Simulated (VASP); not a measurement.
A run of VASP 6.6.1:

The input POSCAR:

```
CsRu
1.0
    4.1959860000      0.0000000000      0.0000000000
    0.0000000000      4.1959860000      0.0000000000
    0.0000000000      0.0000000000      4.1959860000
Cs Ru
1 1
Direct
    0.5000000000      0.5000000000      0.5000000000
    0.0000000000      0.0000000000      0.0000000000
```

File INCAR.step1:

```
PREC = Accurate
ENCUT = 550
ISMEAR = -1
SIGMA = 0.1
LREAL = False
LASPH = True
NELM = 200
LMAXMIX = 4
LDAU = True
LDAUTYPE = 2
LDAUL = -1 2
LDAUU = 0 2.59
LDAUJ = 0 0
NBANDS = 18
GGA = PE
ALGO = Normal
EDIFF = 1E-5
LWAVE = True
LCHARG = False
GGA_COMPAT = False
```

File INCAR.step2:

```
PREC = Accurate
ENCUT = 550
EDIFF = 1E-6
ISMEAR = -1
SIGMA = 0.1
LREAL = False
LASPH = True
NELM = 200
ALGO = Normal
ISIF = 2
LWAVE = False
LCHARG = False
LMAXMIX = 4
LDAU = True
LDAUTYPE = 2
LDAUL = -1 2
LDAUU = 0 2.59
LDAUJ = 0 0
LDAUPRINT = 1
METAGGA = R2SCAN
LMIXTAU = True
NBANDS = 18
ISTART = 1
GGA_COMPAT = False
```

Contents of KPOINTS:

```
Automatic mesh
0
Gamma
  8 8 8
```

Potentials or basis: VASP PAW PBE potentials, release 64 (Cs_sv, Ru_pv).

Run with:

```sh
$ cat potpaw_PBE.64/Cs_sv/POTCAR potpaw_PBE.64/Ru_pv/POTCAR > POTCAR
$ cp INCAR.step1 INCAR
$ mpirun -np 1 vasp_std > vasp.out
$ cp INCAR.step2 INCAR
$ mpirun -np 1 vasp_std > vasp.out
```

Hardware: 1 thread of Intel Xeon 8481C, with other jobs on the host.

Task: How long does it take, and how much memory?

Result: Run time: 3.4 min on 1 thread of Intel Xeon 8481C, with other jobs on the host, peak memory 0.21 GiB. Counts: k points 35.
